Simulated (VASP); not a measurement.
A run of VASP 6.6.1:

INCAR

```
PREC = Accurate
ENCUT = 520
EDIFF = 1E-6
ISMEAR = -1
SIGMA = 0.1
LREAL = Auto
LASPH = T
NELM = 100
ALGO = Normal
ISIF = 2
LWAVE = F
LCHARG = T
GGA = PE
IVDW = 12
LELF = T
LVHAR = T
NBANDS = 130
```

KPOINTS

```
Automatic mesh
0
Gamma
  2 2 2
```

POSCAR

```
Ge16F
1.0
    0.0000000000      5.6600000000      5.6600000000
    5.6600000000      0.0000000000      5.6600000000
    5.6600000000      5.6600000000      0.0000000000
Ge F
16 1
Direct
   -0.0190901060      0.0197438163     -0.0224116608
    0.0920141343      0.1052473498      0.1378621908
   -0.0311749117      0.0213692580      0.5062985866
    0.1227915194      0.1591519435      0.5874558304
    0.0509452297      0.4919699647     -0.0458038869
    0.1290282686      0.6712720848      0.0793462898
   -0.0016342756      0.5287190813      0.4777120141
    0.1735777385      0.6413515901      0.5533127208
    0.4657155477      0.0265106007     -0.0096024735
    0.6054681979      0.1569699647      0.0839310954
    0.4612897527      0.0097703180      0.4595759717
    0.6271819788      0.0240724382      0.6394434629
    0.5470759717      0.5331007067     -0.0562279152
    0.6443374558      0.6129240283      0.1181713781
    0.5427826855      0.4490724382      0.4990371025
    0.6227031802      0.6586749117      0.5944699647
    0.3501943463      0.3892402827      0.8632508834
```

Potentials or basis: VASP PAW PBE potentials, release 64 (Ge_d, F).

Command:

```sh
$ cat potpaw_PBE.64/Ge_d/POTCAR potpaw_PBE.64/F/POTCAR > POTCAR
$ mpirun -np 1 vasp_std > vasp.out
```

Hardware: 1 thread of Oxide Virtual Turin-like Processor (shared host).

Question: How long does it take, and how much memory?

Answer: Run time: 30 min on 1 thread of Oxide Virtual Turin-like Processor (shared host), peak memory 0.59 GiB. Counts: scf iterations 18, k points 8.
